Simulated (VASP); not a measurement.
# Rb3YN2 (P6/mmm) in VASP: notebook

Rb3YN2 is run at these levels: PBE; tasks: single point.

All numbers are computed with VASP 6.6.1; they aren't measurements. Logs are shortened: lines on timing, memory, paths and dates and some standing lists are left out, and cuts for length are marked.

## (1) The cell of the first run

The structure is hexagonal, space group P6/mmm (No. 191). The conventional cell has a = 7.041 Å, b = 7.041 Å, c = 3.827 Å, α = 90.00°, β = 90.00°, γ = 120.00°. Within 4.1 Å of Rb (site symmetry mmm) lie 4 N at 2.79 Å and 6 Rb at 3.52 to 3.83 Å and 4 Y at 4.01 Å. Within 5.0 Å of Y (site symmetry 6/mmm) lie 2 Y at 3.83 Å and 12 Rb at 4.01 Å and 6 N at 4.07 Å. N (site symmetry -6m2) has 6 Rb at 2.79 Å and 2 N at 3.83 Å within 3.9 Å.

The cell was generated, and may not be a known phase.

## (2) Single point, PBE

Contents of INCAR:

```
ALGO     = Normal         # electronic algorithm
EDIFF    = 1E-6           # SCF threshold, eV
ENCUT    = 600            # plane-wave cutoff, eV
GGA      = PE             # functional
GGA_COMPAT= F            
ISIF     = 2              # what is computed and relaxed
ISMEAR   = 0              # smearing method
LASPH    = T              # aspherical terms in the spheres
LCHARG   = F              # write CHGCAR
LREAL    = F              # projectors in reciprocal space
LWAVE    = F              # write WAVECAR
NBANDS   = 33             # bands
NELM     = 120            # most SCF steps
PREC     = Accurate       # precision mode
SIGMA    = 0.1            # smearing width, eV
```

Contents of KPOINTS:

```
k-points
0
Gamma
  3 3 4
```

Contents of POSCAR:

```
Rb3YN2
1.0
    7.0411937100      0.0000000000      0.0000000000
   -3.5205968500      6.0978526200      0.0000000000
    0.0000000000      0.0000000000      3.8270120600
Rb Y N
3 1 2
Direct
    0.5000000000      0.0000000000      0.5000000000
    0.5000000000      0.5000000000      0.5000000000
    0.0000000000      0.5000000000      0.5000000000
    0.0000000000      0.0000000000      0.0000000000
    0.3333333300      0.6666666700      0.0000000000
    0.6666666700      0.3333333300      0.0000000000
```

Potentials or basis: VASP PAW PBE potentials, release 64 (Rb_sv, Y_sv, N).

The run is started by

```console
$ cat potpaw_PBE.64/Rb_sv/POTCAR potpaw_PBE.64/Y_sv/POTCAR potpaw_PBE.64/N/POTCAR > POTCAR
$ mpirun -np 1 vasp_std > vasp.out
```

OUTCAR:

```text
EDIFF = 1E-6
   ENCUT = 600
   GGA = PE
   ISIF = 2
   ISMEAR = 0
   LASPH = T
   LREAL = F
   NELM = 120
   PREC = Accurate

 ion  position               nearest neighbor table
   1  0.500  0.000  0.500-   5 2.79   6 2.79   5 2.79   6 2.79   2 3.52   2 3.52   3 3.52   3 3.52
                             4 4.01   4 4.01   4 4.01   4 4.01   2 5.20   2 5.20   2 5.20   2 5.20
   2  0.500  0.500  0.500-   5 2.79   6 2.79   5 2.79   6 2.79   1 3.52   1 3.52   3 3.52   3 3.52
                             4 4.01   4 4.01   4 4.01   4 4.01   1 5.20   1 5.20   1 5.20   1 5.20
   3  0.000  0.500  0.500-   5 2.79   6 2.79   5 2.79   6 2.79   1 3.52   1 3.52   2 3.52   2 3.52
                             4 4.01   4 4.01   4 4.01   4 4.01   1 5.20   1 5.20   1 5.20   1 5.20
   4  0.000  0.000  0.000-   3 4.01   3 4.01   3 4.01   3 4.01   2 4.01   2 4.01   2 4.01   2 4.01
                             1 4.01   1 4.01   1 4.01   1 4.01
   5  0.333  0.667  0.000-   1 2.79   1 2.79   3 2.79   3 2.79   2 2.79   2 2.79
   6  0.667  0.333  0.000-   1 2.79   1 2.79   3 2.79   3 2.79   2 2.79   2 2.79

  LATTYP: Found a hexagonal cell.
 ALAT       =     7.0411937100
 C/A-ratio  =     0.5435175082

  Lattice vectors:

 A1 = (   7.0411937100,   0.0000000000,   0.0000000000)
 A2 = (  -3.5205968500,   6.0978526200,   0.0000000000)
 A3 = (   0.0000000000,   0.0000000000,   3.8270120600)

Analysis of symmetry for initial positions (statically):
=====================================================================
 Subroutine PRICEL returns:
 Original cell was already a primitive cell.

 Routine SETGRP: Setting up the symmetry group for a
 hexagonal supercell.

 Subroutine GETGRP returns: Found 24 space group operations
 (whereof 24 operations were pure point group operations)
 out of a pool of 24 trial point group operations.

The static configuration has the point symmetry D_6h.

Analysis of symmetry for dynamics (positions and initial velocities):
=====================================================================
 Subroutine PRICEL returns:
 Original cell was already a primitive cell.

 Routine SETGRP: Setting up the symmetry group for a
 hexagonal supercell.

 Subroutine GETGRP returns: Found 24 space group operations
 (whereof 24 operations were pure point group operations)
 out of a pool of 24 trial point group operations.

The dynamic configuration has the point symmetry D_6h.

 Subroutine INISYM returns: Found 24 space group operations
 (whereof 24 operations are pure point group operations),
 and found     1 'primitive' translations

----------------------------------------------------------------------------------------

                                     Primitive cell

  volume of cell :     164.3172

  direct lattice vectors                    reciprocal lattice vectors
     7.041193710  0.000000000  0.000000000     0.142021373  0.081996078  0.000000000
    -3.520596850  6.097852620  0.000000000     0.000000000  0.163992156  0.000000000
     0.000000000  0.000000000  3.827012060     0.000000000  0.000000000  0.261300457

  length of vectors
     7.041193710  7.041193702  3.827012060     0.163992156  0.163992156  0.261300457

  position of ions in fractional coordinates (direct lattice)
     0.500000000  0.000000000  0.500000000
     0.500000000  0.500000000  0.500000000
     0.000000000  0.500000000  0.500000000
     0.000000000  0.000000000  0.000000000
     0.333333330  0.666666670  0.000000000
     0.666666670  0.333333330  0.000000000

  ion indices of the primitive-cell ions
   primitive index   ion index
                 1           1
                 2           2
                 3           3
                 4           4
                 5           5
                 6           6

----------------------------------------------------------------------------------------

 KPOINTS: k-points

Automatic generation of k-mesh.
 Grid dimensions read from file:
 generate k-points for:    3    3    4

 Generating k-lattice:

  Cartesian coordinates                     Fractional coordinates (reciprocal lattice)
     0.047340458  0.027332026  0.000000000     0.333333333  0.000000000  0.000000000
     0.000000000  0.054664052  0.000000000     0.000000000  0.333333333  0.000000000
     0.000000000  0.000000000  0.065325114     0.000000000  0.000000000  0.250000000

  Length of vectors
     0.054664052  0.054664052  0.065325114

  Shift w.r.t. Gamma in fractional coordinates (k-lattice)
     0.000000000  0.000000000  0.000000000

 Subroutine IBZKPT returns following result:
 ===========================================

 Found      9 irreducible k-points:

 Following reciprocal coordinates:
            Coordinates               Weight
  0.000000  0.000000  0.000000      1.000000
  0.333333  0.000000  0.000000      6.000000
  0.333333  0.333333  0.000000      2.000000
  0.000000  0.000000  0.250000      2.000000
  0.333333  0.000000  0.250000     12.000000
  0.333333  0.333333  0.250000      4.000000
  0.000000  0.000000  0.500000      1.000000
  0.333333  0.000000  0.500000      6.000000
  0.333333  0.333333  0.500000      2.000000
   k-points           NKPTS =      9   k-points in BZ     NKDIM =      9   number of bands    NBANDS=     33
   number of dos      NEDOS =    301   number of ions     NIONS =      6
   total plane-waves  NPLWV = 100352
   dimension x,y,z NGX =    56 NGY =   56 NGZ =   32
   dimension x,y,z NGXF=   112 NGYF=  112 NGZF=   64
   ions per type =               3   1   2
   NGX,Y,Z   is equivalent  to a cutoff of  13.22, 13.22, 13.90 a.u.
   NGXF,Y,Z  is equivalent  to a cutoff of  26.44, 26.44, 27.80 a.u.
 SYSTEM =  unknown system
   PREC   = accura    normal or accurate (medium, high low for compatibility)
   ISTART =      0    job   : 0-new  1-cont  2-samecut
   ICHARG =      2    charge: 1-file 2-atom 10-const
   ISPIN  =      1    spin polarized calculation?
   LNONCOLLINEAR =      F non collinear calculations
   LSORBIT =      F    spin-orbit coupling
   LASPH  =      T    aspherical Exc in radial PAW
   ENCUT  =  600.0 eV  44.10 Ry    6.64 a.u.  14.06 14.06  7.64*2*pi/ulx,y,z
   NELM   =    120;   NELMIN=  2; NELMDL= -5     # of ELM steps
   EDIFF  = 0.1E-05   stopping-criterion for ELM
   LREAL  =      F    real-space projection
   EDIFFG = 0.1E-04   stopping-criterion for IOM
   NSW    =      0    number of steps for IOM
   IBRION =     -1    ionic relax: 0-MD 1-quasi-New 2-CG
   NFREE  =      0    steps in history (QN), initial steepest desc. (CG)
   ISIF   =      2    stress and relaxation
   ISYM   =      2    0-nonsym 1-usesym 2-fastsym
   POTIM  = 0.5000    time-step for ionic-motion
   TEBEG  =    0.0;   TEEND  =   0.0 temperature during run
   PSTRESS=    0.0 pullay stress
   NELECT =      48.0000    total number of electrons
   NUPDOWN=      -1.0000    fix difference up-down
   EMIN   =  10.00;   EMAX   =-10.00  energy-range for DOS
   EFERMI =   0.00;   METHOD = LEGACY
   ISMEAR =     0;   SIGMA  =   0.10  broadening in eV -4-tet -1-fermi 0-gaus
   EFERMI_NEDOS =   21; number of points for ismear=-14 and -15
   IALGO  =     38    algorithm
   IMIX   =      4    mixing-type and parameters
     AMIX     =   0.40;   BMIX     =  1.00
     AMIX_MAG =   1.60;   BMIX_MAG =  1.00
  volume/ion in A,a.u.               =      27.39       184.81
  Fermi-wavevector in a.u.,A,eV,Ry     =   1.086244  2.052704 16.053881  1.179927
  Thomas-Fermi vector in A             =   2.222377
   LORBIT       =      0    0 simple, 1 ext, 2 COOP (PROOUT), +10 PAW based schemes
   GGA     = PE    functional components
   LHFCALC =     F    Hartree Fock is set to
   AEXX    =    0.0000 exact exchange contribution
   IVDW    =     0    specifies the selected vdW correction
   LEPSILON=     F    determine dielectric tensor
   LRPA    =     F    only Hartree local field effects (RPA)
 non-spin polarized calculation
 Gauss-broadening in eV      SIGMA  =   0.10
  energy-cutoff  :      600.00
  volume of cell :      164.32
 maximum number of plane-waves:      5517
   NGX = 29   NGY = 29   NGZ = 15

 number of electron      47.9999999 magnetization

 Free energy of the ion-electron system (eV)
  ---------------------------------------------------
  ext. energy  EPLUGINS =         0.00000000
  ---------------------------------------------------
  free energy    TOTEN  =       -17.97394144 eV

  energy without entropy =      -17.91045721  energy(sigma->0) =      -17.94219932

 E-fermi :   1.3821     XC(G=0):  -8.6356

 val. band max:        1.3773294297   @ k =   0.0000   0.0000   0.5000
 cond. band min:       1.4164631421   @ k =   0.3333   0.0000   0.2500
 fundamental gap:      0.0391337124
 Fermi energy:         1.3820711081

 k-point     1 :       0.0000    0.0000    0.0000
  band No.  band energies     occupation
      1     -43.0310      2.00000
      2     -24.7814      2.00000
      3     -24.5980      2.00000
      4     -24.5980      2.00000
      5     -23.0251      2.00000
      6     -23.0251      2.00000
[... 25 lines left out ...]
     32       4.4833      0.00000
     33       6.1084      0.00000

 k-point     2 :       0.3333    0.0000    0.0000
  band No.  band energies     occupation
      1     -43.0310      2.00000
      2     -24.7444      2.00000
      3     -24.6381      2.00000
      4     -24.5986      2.00000
      5     -23.0245      2.00000
      6     -23.0233      2.00000
[... 25 lines left out ...]
     32       4.0641      0.00000
     33       6.3800      0.00000
[... 214 lines left out ...]
     32       5.2880      0.00000
     33       5.5724      0.00000

 k-point     9 :       0.3333    0.3333    0.5000
  band No.  band energies     occupation
      1     -43.0227      2.00000
      2     -24.6376      2.00000
      3     -24.6376      2.00000
      4     -24.5521      2.00000
      5     -23.0111      2.00000
      6     -23.0111      2.00000
[... 25 lines left out ...]
     32       5.5427      0.00000
     33       5.5427      0.00000

------------------------ aborting loop because EDIFF is reached ----------------------------------------

  FORCE on cell =-STRESS in cart. coord.  units (eV):
  Direction    XX          YY          ZZ          XY          YZ          ZX
  --------------------------------------------------------------------------------------
  -------------------------------------------------------------------------------------
  Total        0.9667810      0.9667810      4.0337647      0.0000000     -0.0000000      0.0000000
  in kB        9.4266119      9.4266119     39.3312815      0.0000000     -0.0000000      0.0000000
  external PRESSURE =      19.3948351 kB  Pullay stress =       0.0000000 kB

 VOLUME and BASIS-vectors are now :
 -----------------------------------------------------------------------------
  energy-cutoff  :      600.00
  volume of cell :      164.32
      direct lattice vectors                 reciprocal lattice vectors
     7.041193710  0.000000000  0.000000000     0.142021373  0.081996078  0.000000000
    -3.520596850  6.097852620  0.000000000     0.000000000  0.163992156  0.000000000
     0.000000000  0.000000000  3.827012060     0.000000000  0.000000000  0.261300457

 POSITION                                       TOTAL-FORCE (eV/Angst)
 -----------------------------------------------------------------------------------
      3.52060      0.00000      1.91351         0.000000      0.000000      0.000000
      1.76030      3.04893      1.91351         0.000000      0.000000      0.000000
     -1.76030      3.04893      1.91351         0.000000      0.000000      0.000000
      0.00000      0.00000      0.00000         0.000000      0.000000      0.000000
     -0.00000      4.06524      0.00000        -0.000000      0.000000      0.000000
      3.52060      2.03262      0.00000         0.000000     -0.000000      0.000000
 -----------------------------------------------------------------------------------
    total drift:                               -0.000000      0.000000     -0.000000

  FREE ENERGIE OF THE ION-ELECTRON SYSTEM (eV)
  ---------------------------------------------------
  free  energy   TOTEN  =       -17.9739414385 eV

  energy  without entropy=      -17.9104572051  energy(sigma->0) =      -17.94219932
```

Wall time 2.2 min (1 thread of Intel Xeon (Emerald Rapids), shared host); peak memory 0.35 GiB.

Results:

| Quantity | Value |
| --- | --- |
| Free energy | -17.9739 eV |
| Pressure | 1.9 GPa |
| Band gap on the k mesh | zero (bands 24 and 25 overlap by 0.49 eV) |

Caveat: the k points lie up to 0.41 Å⁻¹ apart; semilocal functionals underestimate gaps, and a narrow one can read as zero.

## (3) Single point, PBE, collinear spin, ferromagnetic start

Contents of INCAR:

```
SYSTEM = Rb3YN2
  ALGO = Normal
  EDIFF = 1E-6
  ENCUT = 600
  GGA = PE
  GGA_COMPAT = .False.
  ISIF = 2
  ISMEAR = 0
  ISPIN = 2
  LASPH = .True.
  LCHARG = .True.
  LELF = .True.
  LMAXMIX = 4
  LORBIT = 11
  LREAL = .False.
  LVHAR = .True.
  LWAVE = .False.
  MAGMOM = 0 0 0 0 1 1
  NBANDS = 37
  NELM = 200
  PREC = Accurate
  SIGMA = 0.1
```

Contents of KPOINTS:

```
k-points
0
Gamma
  3 3 4
  0 0 0
```

POSCAR is that of step 2.

Potentials or basis: VASP PAW PBE potentials, release 64 (Rb_sv, Y_sv, N).

The run is started by

```console
$ cat potpaw_PBE.64/Rb_sv/POTCAR potpaw_PBE.64/Y_sv/POTCAR potpaw_PBE.64/N/POTCAR > POTCAR
$ mpirun -np 1 vasp_std > vasp.out
```

Wall time 4.3 min (1 thread of Intel Xeon (Emerald Rapids), shared host); peak memory 0.46 GiB.

The run converged. Its results:

```yaml
Free_energy: -18.6167 eV
Pressure: 3.1 GPa
Band_gap_on_the_k_mesh: zero (filled and empty bands overlap)
Net_moment: 2.04 μB per cell
Site_moments: Rb +0.03; Y -0.33; N +0.87 μB
Valence_electrons_inside_the_program's_atomic_spheres: Rb 7.35; Y 9.09; N 3.44
```

Stress tensor (GPa, compression positive):
```
2.64 0.00 0.00
0.00 2.64 0.00
0.00 0.00 3.94
```

Levels at points of the mesh, in eV from the Fermi level:
Spin up:
| k point | band 21 | band 22 | band 23 | band 24 | band 25 | band 26 | band 27 | band 28 | band 29 | band 30 |
| --- | --- | --- | --- | --- | --- | --- | --- | --- | --- | --- |
| (0.00, 0.00, 0.00) | -1.98 | -1.98 | -1.34 | -0.83 | -0.83 | 0.50 | 1.07 | 1.07 | 1.97 | 1.97 |
| (0.00, 0.00, 0.50) | -1.71 | -1.22 | -0.84 | -0.84 | 0.28 | 0.38 | 0.38 | 0.91 | 1.60 | 1.60 |
Spin down:
```tsv
k point	band 21	band 22	band 23	band 24	band 25	band 26
(0.00, 0.00, 0.00)	-1.30	0.05	0.11	0.19	0.19	0.99
(0.00, 0.00, 0.50)	-0.82	0.03	0.03	0.17	0.17	0.22
```

Caveat: the k points lie up to 0.41 Å⁻¹ apart, too coarse for converged energies and pressures of a metal.

The gap in the log of VASP goes by the Fermi energy; the results here count the filled bands.